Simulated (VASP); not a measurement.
# MoS2 in VASP: single point with PBEsol+D3(BJ)

Aim: the single point of MoS2 with PBEsol+D3(BJ).

All numbers are computed with VASP 6.6.1; they aren't measurements. Logs are shortened: lines on timing, memory, paths and dates and some standing lists are left out, and cuts for length are marked.

## 1. The cell of the first run

The cell holds a slab with vacuum, 3 atoms: a = 3.181 Å, b = 3.181 Å, c = 24.520 Å, α = 90.00°, β = 90.00°, γ = 120.00°.

## 2. Single point, PBEsol+D3(BJ)

The input, INCAR:

```
PREC = Accurate
ENCUT = 400
EDIFF = 1E-6
ISMEAR = 0
SIGMA = 0.04
LREAL = F
LASPH = T
NELM = 120
ALGO = Normal
ISIF = 2
LWAVE = F
LCHARG = T
LDIPOL = T
IDIPOL = 3
DIPOL = 0.5 0.5 0.380
GGA = PS
IVDW = 12
LELF = T
LVHAR = T
LVACPOTAV = T
NBANDS = 20
GGA_COMPAT = F
NELMDL = -8
```

The input, KPOINTS:

```
Automatic mesh
0
Gamma
  12 12 1
```

The input, POSCAR:

```
MoS2
1.0
    3.1812230228      0.0000000000      0.0000000000
   -1.5906115114      2.7550199529      0.0000000000
    0.0000000000      0.0000000000     24.5200000000
S Mo
2 1
Direct
    0.6666666667      0.3333333333      0.3172104595
    0.6666666667      0.3333333333      0.4427363921
    0.3333333333      0.6666666667      0.3801106022
```

Potentials or basis: VASP PAW PBE potentials, release 64 (S, Mo_sv).

Started as:

```console
cat potpaw_PBE.64/S/POTCAR potpaw_PBE.64/Mo_sv/POTCAR > POTCAR
mpirun -np 1 vasp_std > vasp.out
```

OUTCAR:

```text
PREC = Accurate
   ENCUT = 400
   EDIFF = 1E-6
   ISMEAR = 0
   LREAL = F
   LASPH = T
   NELM = 120
   ISIF = 2
   GGA = PS
   IVDW = 12
   NELMDL = -8
 IVDW          = 12

 ion  position               nearest neighbor table
   1  0.667  0.333  0.317-   3 2.40   3 2.40   3 2.40
   2  0.667  0.333  0.443-   3 2.39   3 2.39   3 2.39
   3  0.333  0.667  0.380-   2 2.39   2 2.39   2 2.39   1 2.40   1 2.40   1 2.40

  LATTYP: Found a hexagonal cell.
 ALAT       =     3.1812230228
 C/A-ratio  =     7.7077274445

  Lattice vectors:

 A1 = (   3.1812230228,   0.0000000000,   0.0000000000)
 A2 = (  -1.5906115114,   2.7550199529,   0.0000000000)
 A3 = (   0.0000000000,   0.0000000000,  24.5200000000)

Analysis of symmetry for initial positions (statically):
=====================================================================
 Subroutine PRICEL returns:
 Original cell was already a primitive cell.

 Routine SETGRP: Setting up the symmetry group for a
 hexagonal supercell.

 Subroutine GETGRP returns: Found  6 space group operations
 (whereof  6 operations were pure point group operations)
 out of a pool of 24 trial point group operations.

The static configuration has the point symmetry C_3v.

Analysis of symmetry for dynamics (positions and initial velocities):
=====================================================================
 Subroutine PRICEL returns:
 Original cell was already a primitive cell.

 Routine SETGRP: Setting up the symmetry group for a
 hexagonal supercell.

 Subroutine GETGRP returns: Found  6 space group operations
 (whereof  6 operations were pure point group operations)
 out of a pool of 24 trial point group operations.

The dynamic configuration has the point symmetry C_3v.

 Subroutine INISYM returns: Found  6 space group operations
 (whereof  6 operations are pure point group operations),
 and found     1 'primitive' translations

----------------------------------------------------------------------------------------

                                     Primitive cell

  volume of cell :     214.9014

  direct lattice vectors                    reciprocal lattice vectors
     3.181223023  0.000000000  0.000000000     0.314344512  0.181486889  0.000000000
    -1.590611511  2.755019953  0.000000000     0.000000000  0.362973778  0.000000000
     0.000000000  0.000000000 24.520000000     0.000000000  0.000000000  0.040783034

  length of vectors
     3.181223023  3.181223023 24.520000000     0.362973778  0.362973778  0.040783034

  position of ions in fractional coordinates (direct lattice)
     0.666666667  0.333333333  0.317210459
     0.666666667  0.333333333  0.442736392
     0.333333333  0.666666667  0.380110602

  ion indices of the primitive-cell ions
   primitive index   ion index
                 1           1
                 2           2
                 3           3

----------------------------------------------------------------------------------------

 KPOINTS: Automatic mesh

Automatic generation of k-mesh.
 Grid dimensions read from file:
 generate k-points for:   12   12    1

 Generating k-lattice:

  Cartesian coordinates                     Fractional coordinates (reciprocal lattice)
     0.026195376  0.015123907  0.000000000     0.083333333  0.000000000  0.000000000
     0.000000000  0.030247815  0.000000000     0.000000000  0.083333333  0.000000000
     0.000000000  0.000000000  0.040783034     0.000000000  0.000000000  1.000000000

  Length of vectors
     0.030247815  0.030247815  0.040783034

  Shift w.r.t. Gamma in fractional coordinates (k-lattice)
     0.000000000  0.000000000  0.000000000

 Subroutine IBZKPT returns following result:
 ===========================================

 Found     19 irreducible k-points:

 Following reciprocal coordinates:
            Coordinates               Weight
  0.000000  0.000000  0.000000      1.000000
  0.083333  0.000000  0.000000      6.000000
  0.166667  0.000000  0.000000      6.000000
  0.250000  0.000000  0.000000      6.000000
  0.333333  0.000000  0.000000      6.000000
  0.416667  0.000000  0.000000      6.000000
[... 11 lines left out ...]
  0.333333  0.250000  0.000000     12.000000
  0.333333  0.333333  0.000000      2.000000
   k-points           NKPTS =     19   k-points in BZ     NKDIM =     19   number of bands    NBANDS=     20
   number of dos      NEDOS =    301   number of ions     NIONS =      3
   total plane-waves  NPLWV =  92160
   dimension x,y,z NGX =    24 NGY =   24 NGZ =  160
   dimension x,y,z NGXF=    48 NGYF=   48 NGZF=  320
   ions per type =               2   1
   NGX,Y,Z   is equivalent  to a cutoff of  12.54, 12.54, 10.85 a.u.
   NGXF,Y,Z  is equivalent  to a cutoff of  25.08, 25.08, 21.70 a.u.
 SYSTEM =  unknown system
   PREC   = accura    normal or accurate (medium, high low for compatibility)
   ISTART =      0    job   : 0-new  1-cont  2-samecut
   ICHARG =      2    charge: 1-file 2-atom 10-const
   ISPIN  =      1    spin polarized calculation?
   LNONCOLLINEAR =      F non collinear calculations
   LSORBIT =      F    spin-orbit coupling
   LASPH  =      T    aspherical Exc in radial PAW
   ENCUT  =  400.0 eV  29.40 Ry    5.42 a.u.   5.19  5.19 39.99*2*pi/ulx,y,z
   NELM   =    120;   NELMIN=  2; NELMDL= -8     # of ELM steps
   EDIFF  = 0.1E-05   stopping-criterion for ELM
   LREAL  =      F    real-space projection
[... 7 lines left out ...]
   TEBEG  =    0.0;   TEEND  =   0.0 temperature during run
   PSTRESS=    0.0 pullay stress
   NELECT =      26.0000    total number of electrons
   NUPDOWN=      -1.0000    fix difference up-down
   EMIN   =  10.00;   EMAX   =-10.00  energy-range for DOS
   EFERMI =   0.00;   METHOD = LEGACY
   ISMEAR =     0;   SIGMA  =   0.04  broadening in eV -4-tet -1-fermi 0-gaus
   EFERMI_NEDOS =   21; number of points for ismear=-14 and -15
   IALGO  =     38    algorithm
   IMIX   =      4    mixing-type and parameters
     AMIX     =   0.40;   BMIX     =  1.00
     AMIX_MAG =   1.60;   BMIX_MAG =  1.00
  volume/ion in A,a.u.               =      71.63       483.41
  Fermi-wavevector in a.u.,A,eV,Ry     =   0.809691  1.530095  8.919981  0.655600
  Thomas-Fermi vector in A             =   1.918729
   LORBIT       =      0    0 simple, 1 ext, 2 COOP (PROOUT), +10 PAW based schemes
   GGA     = PS    functional components
   LHFCALC =     F    Hartree Fock is set to
   AEXX    =    0.0000 exact exchange contribution
   IVDW    =    12    specifies the selected vdW correction
   LEPSILON=     F    determine dielectric tensor
   LRPA    =     F    only Hartree local field effects (RPA)
 non-spin polarized calculation
 Gauss-broadening in eV      SIGMA  =   0.04
  energy-cutoff  :      400.00
  volume of cell :      214.90
 maximum number of plane-waves:      3925
 NGX is ok and might be reduce to    24
   NGX = 11   NGY = 11   NGZ = 79

 dipolmoment           0.000000      0.000000     -0.000010 electrons x Angstroem

 number of electron      25.9999996 magnetization

 dipolmoment           0.000000      0.000000      0.000279 electrons x Angstroem

 Free energy of the ion-electron system (eV)
  ---------------------------------------------------
  ext. energy  EPLUGINS =         0.00000000
  ---------------------------------------------------
  free energy    TOTEN  =       -23.40740872 eV

  energy without entropy =      -23.40740872  energy(sigma->0) =      -23.40740872

 E-fermi :  -2.4816     XC(G=0):  -3.1289

 val. band max:       -2.7226339267   @ k =   0.0000   0.0000   0.0000
 cond. band min:      -1.1947416720   @ k =   0.3333   0.3333   0.0000
 fundamental gap:      1.5278922547
 Fermi energy:        -2.4815684343

 k-point     1 :       0.0000    0.0000    0.0000
  band No.  band energies     occupation
      1     -63.5429      2.00000
      2     -37.7313      2.00000
      3     -37.5201      2.00000
      4     -37.5201      2.00000
      5     -16.9448      2.00000
      6     -15.5418      2.00000
[... 12 lines left out ...]
     19       2.9014      0.00000
     20       3.2648      0.00000

 k-point     2 :       0.0833    0.0000    0.0000
  band No.  band energies     occupation
      1     -63.5403      2.00000
      2     -37.7263      2.00000
      3     -37.5465      2.00000
      4     -37.5261      2.00000
      5     -16.8403      2.00000
      6     -15.5014      2.00000
[... 12 lines left out ...]
     19       3.0369      0.00000
     20       3.4835      0.00000

 k-point     3 :       0.1667    0.0000    0.0000
  band No.  band energies     occupation
      1     -63.5332      2.00000
      2     -37.7122      2.00000
      3     -37.6182      2.00000
      4     -37.5425      2.00000
      5     -16.5434      2.00000
      6     -15.3870      2.00000
[... 12 lines left out ...]
     19       3.4325      0.00000
     20       3.9140      0.00000

 k-point     4 :       0.2500    0.0000    0.0000
  band No.  band energies     occupation
      1     -63.5236      2.00000
      2     -37.7150      2.00000
      3     -37.6926      2.00000
      4     -37.5647      2.00000
      5     -16.1049      2.00000
      6     -15.2192      2.00000
[... 12 lines left out ...]
     19       4.0526      0.00000
     20       4.5664      0.00000

 k-point     5 :       0.3333    0.0000    0.0000
  band No.  band energies     occupation
      1     -63.5139      2.00000
      2     -37.8103      2.00000
      3     -37.6731      2.00000
      4     -37.5869      2.00000
      5     -15.6143      2.00000
      6     -15.0353      2.00000
[... 12 lines left out ...]
     19       4.7411      0.00000
     20       5.1356      0.00000
[... 238 lines left out ...]
      6     -14.7569      2.00000
[... 12 lines left out ...]
     19       6.3904      0.00000
     20       6.4173      0.00000

 k-point    17 :       0.2500    0.2500    0.0000
  band No.  band energies     occupation
      1     -63.5042      2.00000
      2     -37.8338      2.00000
      3     -37.6818      2.00000
      4     -37.6536      2.00000
      5     -15.0715      2.00000
      6     -14.8058      2.00000
[... 12 lines left out ...]
     19       5.6021      0.00000
     20       5.9250      0.00000

 k-point    18 :       0.3333    0.2500    0.0000
  band No.  band energies     occupation
      1     -63.5007      2.00000
      2     -37.8386      2.00000
      3     -37.7199      2.00000
      4     -37.6464      2.00000
      5     -14.8524      2.00000
      6     -14.7116      2.00000
[... 12 lines left out ...]
     19       5.4436      0.00000
     20       6.5420      0.00000

 k-point    19 :       0.3333    0.3333    0.0000
  band No.  band energies     occupation
      1     -63.4994      2.00000
      2     -37.8107      2.00000
      3     -37.7637      2.00000
      4     -37.6439      2.00000
      5     -14.7736      2.00000
      6     -14.6716      2.00000
[... 12 lines left out ...]
     19       4.8712      0.00000
     20       6.8380      0.00000

------------------------ aborting loop because EDIFF is reached ----------------------------------------

 Edisp (eV)   -0.72154

 E8    (eV) :    -0.4730

  FORCE on cell =-STRESS in cart. coord.  units (eV):
  Direction    XX          YY          ZZ          XY          YZ          ZX
  --------------------------------------------------------------------------------------
  -------------------------------------------------------------------------------------
  Total      -1.89073    -1.89073     0.07829    -0.00000     0.00000    -0.00000
  in kB     -14.09619   -14.09619     0.58368    -0.00000     0.00000    -0.00000
  external pressure =       -9.20 kB  Pullay stress =        0.00 kB

 VOLUME and BASIS-vectors are now :
 -----------------------------------------------------------------------------
  energy-cutoff  :      400.00
  volume of cell :      214.90
      direct lattice vectors                 reciprocal lattice vectors
     3.181223023  0.000000000  0.000000000     0.314344512  0.181486889  0.000000000
    -1.590611511  2.755019953  0.000000000     0.000000000  0.362973778  0.000000000
     0.000000000  0.000000000 24.520000000     0.000000000  0.000000000  0.040783034

 POSITION                                       TOTAL-FORCE (eV/Angst)
 -----------------------------------------------------------------------------------
      1.59061      0.91834      7.77800         0.000000      0.000000     -0.010417
      1.59061      0.91834     10.85590         0.000000      0.000000      0.115122
     -0.00000      1.83668      9.32031        -0.000000     -0.000000     -0.104705
 -----------------------------------------------------------------------------------
    total drift:                                0.000000     -0.000000      0.000414

  FREE ENERGIE OF THE ION-ELECTRON SYSTEM (eV)
  ---------------------------------------------------
  free  energy   TOTEN  =       -24.1289447407 eV

  energy  without entropy=      -24.1289447407  energy(sigma->0) =      -24.12894474

 vacuum level on the upper side and lower side of the slab         3.177         3.171
```

Wall time 1.7 min (1 thread of Intel Xeon Platinum 8488C (Sapphire Rapids), shared host); peak memory 0.28 GiB.

Results:

```yaml
Free_energy: -24.1289 eV
Largest_force: 0.115 eV/Å
Band_gap_on_the_k_mesh: 1.53 eV (least direct gap 1.65 eV)
Dispersion_energy_per_atom: -0.241 eV
```

Forces on the atoms (eV/Å):
```
S    0.000  0.000 -0.010
S    0.000  0.000  0.115
Mo   0.000  0.000 -0.105
```

Levels at points of the mesh, in eV from the valence-band top:
```
           k point  band 9  band 10  band 11  band 12  band 13  band 14  band 15  band 16  band 17  band 18
(0.00, 0.00, 0.00)   -2.82    -1.78    -1.67    -1.67     0.00     2.71     2.71     3.03     3.03     5.44
(0.50, 0.00, 0.00)   -4.21    -3.34    -1.89    -1.10    -0.72     2.16     2.70     3.85     4.36     6.07
```

Caveat: the PAW data sets were made with another functional, which shifts forces and pressure a little.
